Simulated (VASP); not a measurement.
Here is a VASP 6.6.1 calculation.

File INCAR:

```
SYSTEM = CaSnF4
PREC = Accurate ; ENCUT = 600
EDIFF = 1E-6 ; ISMEAR = 0
SIGMA = 0.01 ; LREAL = .FALSE.
LASPH = .TRUE. ; NELM = 120
ALGO = Normal ; ISIF = 2
LWAVE = .FALSE. ; LCHARG = .TRUE.
LELF = .TRUE. ; LVHAR = .TRUE.
NBANDS = 35 ; GGA_COMPAT = .FALSE.
```

KPOINTS

```
Automatic mesh
0
G
  4 4 3
  0 0 0
```

File POSCAR:

```
CaSnF4
1.0
    4.0045000000      0.0000000000      0.0000000000
    0.0000000000      4.0045000000      0.0000000000
    0.0000000000      0.0000000000      5.7805000000
Ca Sn F
1 1 4
Direct
    0.0000000000      0.0000000000      0.5000000000
    0.5000000000      0.5000000000      0.0000000000
    0.5000000000      0.0000000000      0.2657000000
    0.5000000000      0.0000000000      0.7343000000
    0.0000000000      0.5000000000      0.7343000000
    0.0000000000      0.5000000000      0.2657000000
```

Potentials or basis: VASP PAW LDA potentials, release 64 (Ca_sv, Sn_d, F).

Run with:

```bash
$ cat potpaw_LDA.64/Ca_sv/POTCAR potpaw_LDA.64/Sn_d/POTCAR potpaw_LDA.64/F/POTCAR > POTCAR
$ mpirun -np 1 vasp_std > vasp.out
```

**Question.** Predict the largest force.

**Answer.** 0.035 eV/Å.

**Question.** What does it give for the band gap on the k mesh?

**Answer.** 3.60 eV (least direct gap 3.81 eV).

**Question.** Predict the pressure.

**Answer.** -7.2 GPa.

Forces in eV/Å, atoms in the order of the input:
```
Ca   0.000  0.000  0.000
Sn   0.000  0.000  0.000
F    0.000  0.000 -0.035
F    0.000  0.000  0.035
F    0.000  0.000  0.035
F    0.000  0.000 -0.035
```

Caveat: the cell stands under tension; spin-orbit coupling is left out, which moves the levels of the heavy elements. A k mesh can miss the band edges.

Run time: the LDA single point behind this (6 atoms in its input) took 35 s of wall time on one MPI rank of Intel Xeon 8481C. The host was shared, so the time is rough.
